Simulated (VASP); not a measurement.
Runs of VASP 6.6.1 on VN2. The structure is that of space group I4/mcm (No. 140), or close to it. The cells are those of the table. 

| cell | gap on the mesh (eV) | pressure (GPa) | largest force (eV/Å) |
| --- | --- | --- | --- |
| a = 3.930 Å, angles 112.4, 114.7, 101.6°, 6 atoms | none | 1.0 | 0.19 |
| a = 3.930 Å, angles 113.2, 113.9, 101.6°, 6 atoms | none | 0.7 | 0.08 |
| a = 3.930 Å, angles 114.3, 112.8, 101.6°, 6 atoms | none | (a) | 0.13 |
| a = 3.931 Å, angles 115.1, 112.1, 101.6°, 6 atoms | none | 1.2 | 0.24 |

Alike in all rows: task single point; level PBE; potentials or basis VASP PAW PBE potentials, release 64 (V_sv, N); no spin polarisation; k mesh 16 × 16 × 16; cutoff (eV) 520; smearing gaussian 0.15 eV.

Problem. Estimate the missing entries.

Solution. (a) 0.9.

Caveats: the run has no spin polarisation; the stress differs along the axes, from -6 to 8 GPa (at least some runs); the stress differs along the axes, from -4 to 5 GPa (at least some runs); the stress differs along the axes, from -8 to 10 GPa (at least some runs).

A gap of «none» marks levels without a gap at the run's occupations.

Run times: 4 timed runs behind this (PBE single point; inputs of 6 atoms) took 23 to 27 min of wall time each, on one MPI rank of Intel Xeon Platinum 8259CL (Skylake/Cascade Lake). Launch command: `mpirun -np 1 vasp_std > vasp.out`. The hosts were shared with other jobs.
